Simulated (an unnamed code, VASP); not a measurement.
One calculation of Ge2Sb2Te5, two programs

The input INCAR:

```
PREC = Accurate
ENCUT = 520
EDIFF = 1E-7
ISMEAR = 0
SIGMA = 0.03
LREAL = F
LASPH = T
NELM = 60
ALGO = Normal
ISIF = 2
LWAVE = F
LCHARG = F
GGA = PE
NBANDS = 44
```

Contents of KPOINTS:

```
regular mesh
0
Gamma
  10 10 2
```

The input POSCAR:

```
Ge2Sb2Te5
1.0
    4.2327694346      0.0000000000      0.0000000000
   -2.1163847173      3.6656858587      0.0000000000
    0.0000000000      0.0000000000     17.4461589570
Te Sb Ge
5 2 2
Direct
    0.0000000000      0.0000000000      0.0000000000
    0.6666666667      0.3333333333      0.2124165930
    0.3333333333      0.6666666667      0.4229087119
    0.6666666667      0.3333333333      0.5770912881
    0.3333333333      0.6666666667      0.7875834070
    0.3333333333      0.6666666667      0.1135399111
    0.6666666667      0.3333333333      0.8864600889
    0.0000000000      0.0000000000      0.3408852863
    0.0000000000      0.0000000000      0.6591147137
```

Input for the unnamed code:

```yaml
crystal:
  lattice:
    - [4.2327694346, 0.0, 0.0]
    - [-2.1163847173, 3.6656858587, 0.0]
    - [0.0, 0.0, 17.446158957]
  atoms:
    - { symbol: Te, position: [0.0, 0.0, 0.0] }
    - { symbol: Sb, position: [0.3333333333, 0.6666666667, 0.1135399111] }
    - { symbol: Te, position: [0.6666666667, 0.3333333333, 0.212416593] }
    - { symbol: Ge, position: [0.0, 0.0, 0.3408852863] }
    - { symbol: Te, position: [0.3333333333, 0.6666666667, 0.4229087119] }
    - { symbol: Te, position: [0.6666666667, 0.3333333333, 0.5770912881] }
    - { symbol: Ge, position: [0.0, 0.0, 0.6591147137] }
    - { symbol: Te, position: [0.3333333333, 0.6666666667, 0.787583407] }
    - { symbol: Sb, position: [0.6666666667, 0.3333333333, 0.8864600889] }
scf:
  occupations: { method: gaussian, width: 0.03 }
  n_extra_bands: 40
output:
  optics:
    e_range: [0, 6]
    de: 0.05
    sigma: 0.1
    nscf_kmesh: { grid: [18, 18, 4] }
hamiltonian:
  xc: pbe
kpoints:
  mp_grid: { grid: [10, 10, 2] }
```

Alike in both runs: task single point; functional PBE; k mesh 10 × 10 × 2; occupations gaussian, width 0.03 eV; no spin polarisation.

|  | VASP | unnamed code |
| --- | --- | --- |
| version | VASP 6.6.1 | unnamed code |
| potentials or method | VASP PAW PBE potentials, release 64 (Te, Sb, Ge_d) | scalar-relativistic, plane waves, PAW |
| plane-wave cutoff (eV) | 520 | 420 |
| valence electrons in the cell | 68 | 138 |

```tsv
	VASP	unnamed code	unnamed code less VASP
gap on the k mesh at the Fermi level (eV)	0.06	0.06	+0.006
least direct gap on the mesh (eV)	0.22	0.21	-0.008
```

With one functional, cell and mesh, what is left measures potentials, basis and numerics. VASP's potentials hold 68 valence electrons a cell and the unnamed code's 138, so a difference there can come from the potentials and not from the codes. The unnamed code's warnings: optics on partly filled bands.

Neither program's run includes spin-orbit coupling.

How long it took:

|  | unnamed code | VASP |
| --- | --- | --- |
| wall time | 57 min | not given |
| run on | 4 threads | 1 core |
| processor | Intel Xeon 6975P-C (Granite Rapids) | Intel Xeon 8259CL |
| launch command | `dft run input.yaml --threads 4 --pin off --max-ram 8192MiB --backend cpu --events-out ev --progress --plain --runs-dir out` | `mpirun -np 1 vasp_std > vasp.out` |

Each run was timed once on a host shared with other jobs, which can slow it. A run may also have computed things that aren't shown. The unnamed code was a development build.
